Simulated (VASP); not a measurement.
Here is a VASP 6.6.1 calculation.

Contents of INCAR:

```
  PREC = Accurate
  ENCUT = 600
  EDIFF = 1E-6
  ISMEAR = -1
  SIGMA = 0.1
  LREAL = False
  LASPH = True
  NELM = 120
  ALGO = Normal
  ISIF = 2
  LWAVE = False
  LCHARG = False
  GGA = RP
  NBANDS = 14
  GGA_COMPAT = False
```

KPOINTS

```
regular mesh
0
Gamma
  15 15 15
```

Contents of POSCAR:

```
Fe
1.0
    2.2252782311      0.0000000000      0.0000000000
    0.0000000000      2.2252782311      0.0000000000
    0.0000000000      0.0000000000      2.2252782311
Fe
1
Direct
    0.0000000000      0.0000000000      0.0000000000
```

Potentials or basis: VASP PAW PBE potentials, release 64 (Fe_sv).

Run with:

```console
$ cat potpaw_PBE.64/Fe_sv/POTCAR > POTCAR
$ mpirun -np 1 vasp_std > vasp.out
```

Question: Predict the band gap on the k mesh.

Answer: Zero (band 8 reaches 15.22 eV, above the bottom of band 9 at 12.28 eV).

Question: What does it give for the pressure?

Answer: 15.3 GPa.

Caveat: the PAW data sets were made with another functional, which shifts forces and pressure a little; the run has no spin polarisation. Spin polarisation is off, so any magnetic state and its effect on volume and gap are missing.

Run time: the RPBE single point behind this took 7.9 s of wall time on one MPI rank of Intel Xeon 6975P-C (Granite Rapids). The host was shared, so the time is rough.
